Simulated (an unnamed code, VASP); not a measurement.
# SnO in VASP and in the unnamed code

The input INCAR:

```
  PREC = Accurate
  ENCUT = 600
  EDIFF = 1E-7
  ISMEAR = 0
  SIGMA = 0.02
  LREAL = False
  LASPH = True
  NELM = 120
  ALGO = Normal
  ISIF = 3
  LWAVE = False
  LCHARG = False
  GGA = PE
  IVDW = 12
  IBRION = 2
  NSW = 90
  EDIFFG = -0.025
  GGA_COMPAT = False
  NELMIN = 4
```

Contents of KPOINTS:

```
Automatic mesh
0
Gamma
  10 10 10
```

File POSCAR:

```
SnO
1.0
    3.1065128348      0.0000000000      0.0000000000
    0.0000000000      3.1065128348      0.0000000000
    0.0000000000      0.0000000000      3.1065128348
Sn O
1 1
Direct
    0.0000000000      0.0000000000      0.0000000000
    0.5000000000      0.5000000000      0.5000000000
```

Input for the unnamed code:

```yaml
crystal:
  lattice:
    - [3.1065128348, 0.0, 0.0]
    - [0.0, 3.1065128348, 0.0]
    - [0.0, 0.0, 3.1065128348]
  atoms:
    - { symbol: Sn, position: [0.0, 0.0, 0.0] }
    - { symbol: O, position: [0.5, 0.5, 0.5] }
basis:
  ecutwfc: 420
kpoints:
  mp_grid: { grid: [10, 10, 10] }
hamiltonian:
  xc: pbe
  dispersion: d3bj
scf:
  occupations: { method: gaussian, width: 0.02 }
output:
  forces: true
  stress: true
  eigenvalues: true
relax:
  adjacent_minimum: "off"
  f_tol: 0.025
  max_steps: 70
  cell: { stress_tol: 0.12 }
```

Alike in both runs: task relaxation of cell and atoms; functional PBE; dispersion D3(BJ); k mesh 10 × 10 × 10; occupations gaussian, width 0.02 eV; no spin polarisation.

|  | VASP | unnamed code |
| --- | --- | --- |
| version | VASP 6.6.1 | unnamed code |
| potentials or method | VASP PAW PBE potentials, release 64 (Sn_d, O), cutoff 600 eV | scalar-relativistic, plane waves, PAW |
| valence electrons in the cell | 20 | 20 |

```csv
,VASP,unnamed code,unnamed code less VASP
"gap on the k mesh at the Fermi level, each at its own relaxed structure (eV)",none,none,-
relaxed volume (Å³/atom),14.91,14.94,+0.033
relaxed cell length with the largest relative difference (Å),3.101,3.103,+0.0023
```

A gap of «none» marks a metal or a gap that the smearing closes.

How long it took:

|  | VASP | unnamed code |
| --- | --- | --- |
| wall time | not given | 7.6 s |
| run on | 1 core | 2 threads |
| processor | AMD EPYC 9R45 (Zen 5) | AMD EPYC (Zen 3) |
| launch command | `mpirun -np 1 vasp_std > vasp.out` | `dft run input.yaml --threads 2 --pin off --max-ram 5120MiB --backend cpu --events-out ev --progress --plain --runs-dir out` |

Each time is that of a single run on a shared host, so it is rough. The unnamed code's time covers its whole relaxation, of 4 steps. The unnamed code was a development build.
